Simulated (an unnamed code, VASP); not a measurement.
# Two plane-wave programs on Rb4BaSe3

```
Rb Ba Se
1.0
    -4.68223    4.68223    6.71187
     4.68223   -4.68223    6.71187
     4.68223    4.68223   -6.71187
Rb Ba Se
8 2 6
Cartesian
  3.2866 1.3956 2.0216
  -1.3956 6.0779 4.6903
  6.0779 -1.3956 2.0216
  1.3956 3.2866 4.6903
  1.3956 6.0779 2.0216
  6.0779 1.3956 4.6903
  -1.3956 3.2866 2.0216
  3.2866 -1.3956 4.6903
  0.0000 0.0000 0.0000
  0.0000 0.0000 6.7119
  1.4954 3.1869 0.0000
  3.1869 1.4954 6.7119
  0.0000 0.0000 10.0678
  0.0000 0.0000 3.3559
  -1.4954 3.1869 6.7119
  6.1776 1.4954 0.0000
```

Alike in both runs: functional PBE; k mesh 2 × 2 × 2; occupations gaussian, width 0.15 eV; no spin polarisation.

The unnamed code relaxed the structure, and its values are those at the end. VASP's run is a single point on that final structure, the one shown.

|  | VASP | unnamed code |
| --- | --- | --- |
| version | VASP 6.6.1 | unnamed code |
| potentials or method | VASP PAW PBE potentials, release 64 (Rb_sv, Ba_sv, Se) | scalar-relativistic, plane waves, PAW |
| plane-wave cutoff (eV) | 520 | 420 |
| valence electrons in the cell | 128 | 188 |

|  | VASP | unnamed code | unnamed code less VASP |
| --- | --- | --- | --- |
| gap on the k mesh at the Fermi level (eV) | 1.79 | 1.80 | +0.018 |
| least direct gap on the mesh (eV) | 1.79 | 1.80 | +0.018 |
| pressure (GPa) | 0.2 | 0.0 | -0.16 |
| rms of the force components (eV/Å) | 0.003 | 0.005 | +0.0018 |

The functional is the same, so the differences come from potentials, cutoffs and numerics. VASP's potentials hold 128 valence electrons a cell and the unnamed code's 188, so a difference there can come from the potentials and not from the codes.

The k mesh is coarse, so the values compare programs but aren't converged. Neither program's run includes spin-orbit coupling.

Run times:

|  | unnamed code | VASP |
| --- | --- | --- |
| wall time | 51 s | not given |
| run on | 1 thread | 1 core |
| processor | Intel Xeon Platinum 8488C (Sapphire Rapids) | Intel Xeon Platinum 8259CL (Skylake/Cascade Lake) |
| launch command | `dft run input.yaml --threads 1 --pin off --max-ram 2560MiB --backend cpu --events-out ev --progress --plain --runs-dir out` | `mpirun -np 1 vasp_std > vasp.out` |

Each time is that of a single run on a host shared with other jobs, which can slow it. The unnamed code's time covers its whole relaxation, of 4 steps. The unnamed code was a development build.
